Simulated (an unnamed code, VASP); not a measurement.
## Two plane-wave programs on Cu

```
Cu
1.0
     2.55616    0.00000    0.00000
    -1.27808    2.21370    0.00000
     0.00000    0.00000    4.17421
Cu
2
Cartesian
  0.0000 1.4758 1.0436
  1.2781 0.7379 3.1307
```

Alike in both runs: task relaxation of cell and atoms; functional LDA; k mesh 14 × 14 × 8; occupations fermi-dirac, width 0.1 eV; no spin polarisation.

|  | VASP | unnamed code |
| --- | --- | --- |
| version | VASP 6.6.1 | unnamed code |
| potentials or method | VASP PAW LDA potentials, release 64 (Cu), cutoff 600 eV | plane waves (420 eV) with PAW, scalar-relativistic |
| valence electrons in the cell | 22 | 38 |

The unnamed code gave:

| Property | Result |
| --- | --- |
| relaxed volume (Å³/atom) | 10.90 |
| relaxed cell length with the largest relative difference (Å) | 2.486 |

Question: Which values does VASP return?

Answer: Relaxed volume (Å³/atom): 10.96; relaxed cell length with the largest relative difference (Å): 2.492.

LDA's correlation is that of Perdew and Zunger in VASP and of Perdew and Wang (1992) in the unnamed code. VASP's potentials hold 22 valence electrons a cell and the unnamed code's 38, so a difference there can come from the potentials and not from the codes.
